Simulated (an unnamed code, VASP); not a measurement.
**CsI in VASP and in the unnamed code**

Contents of INCAR:

```
SYSTEM = CsI
PREC = Accurate ; ENCUT = 520
EDIFF = 1E-6 ; ISMEAR = 0
SIGMA = 0.05 ; LREAL = .False.
LASPH = .True. ; NELM = 100
ALGO = Normal ; ISIF = 2
LWAVE = .False. ; LCHARG = .False.
GGA = CA ; NBANDS = 24
```

KPOINTS

```
Automatic mesh
0
Gamma
  4 4 4
  0 0 0
```

POSCAR

```
CsI
1.0
    5.3044030944      0.0000000000      0.0000000000
    0.0000000000      7.5197312064      0.0000000000
    0.0000000000      0.0000000000      5.4913686400
Cs I
2 2
Direct
    0.0000000000      0.0000000000      0.2418158700
    0.5000000000      0.5000000000      0.7581841300
    0.0000000000      0.5000000000      0.2623462500
    0.5000000000      0.0000000000      0.7376537500
```

Input for the unnamed code:

```yaml
crystal:
  lattice:
    - [5.3044030944, 0.0, 0.0]
    - [0.0, 7.5197312064, 0.0]
    - [0.0, 0.0, 5.49136864]
  atoms:
    - { symbol: Cs, position: [0.0, 0.0, 0.24181587] }
    - { symbol: Cs, position: [0.5, 0.5, 0.75818413] }
    - { symbol: I, position: [0.0, 0.5, 0.26234625] }
    - { symbol: I, position: [0.5, 0.0, 0.73765375] }
basis:
  ecutwfc: 420
kpoints:
  mp_grid: { grid: [4, 4, 4] }
hamiltonian:
  xc: lda
scf:
  occupations: { method: gaussian, width: 0.05 }
output:
  forces: true
  stress: true
  eigenvalues: true
```

Change from the starting cell: strain -0.0400 x Voigt [1, 1, 0, 0, 0, 0], atoms carried along.

Alike in both runs: task single point; functional LDA; k mesh 4 × 4 × 4; occupations gaussian, width 0.05 eV; no spin polarisation.

|  | VASP | unnamed code |
| --- | --- | --- |
| version | VASP 6.6.1 | unnamed code |
| potentials or method | VASP PAW LDA potentials, release 64 (Cs_sv, I), cutoff 520 eV | scalar-relativistic, plane waves, PAW |
| valence electrons in the cell | 32 | 52 |

The unnamed code gave:

| Quantity | Value |
| --- | --- |
| gap on the k mesh at the Fermi level (eV) | 3.68 |
| least direct gap on the mesh (eV) | 3.68 |
| pressure (GPa) | -0.6 |
| traceless stress, the component that is largest in VASP (GPa) | 0.23 |
| rms of the force components (eV/Å) | 0.011 |

Problem. Which values does VASP return?

Solution. gap on the k mesh at the Fermi level (eV): 3.69; least direct gap on the mesh (eV): 3.69; pressure (GPa): -0.6; traceless stress, the component that is largest in VASP (GPa): 0.24; rms of the force components (eV/Å): 0.012.

LDA's correlation is that of Perdew and Zunger in VASP and of Perdew and Wang (1992) in the unnamed code. Atom by atom the forces differ by 0.000 eV/Å (rms over components). VASP's potentials hold 32 valence electrons a cell and the unnamed code's 52, so a difference there can come from the potentials and not from the codes.

Neither program's run includes spin-orbit coupling.

Run times:

|  | VASP | unnamed code |
| --- | --- | --- |
| wall time | not given | 5.5 s |
| run on | 1 core | 1 thread |
| processor | Intel Xeon 6975P-C (Granite Rapids) | not recorded |
| launch command | `mpirun -np 1 vasp_std > vasp.out` | `dft run input.yaml --threads 1 --pin off --max-ram 1228MiB --backend cpu --events-out ev --progress --plain --runs-dir out` |

Each run was timed once on a shared host, so it is rough. A run may also have computed things that aren't shown. The unnamed code was a development build.
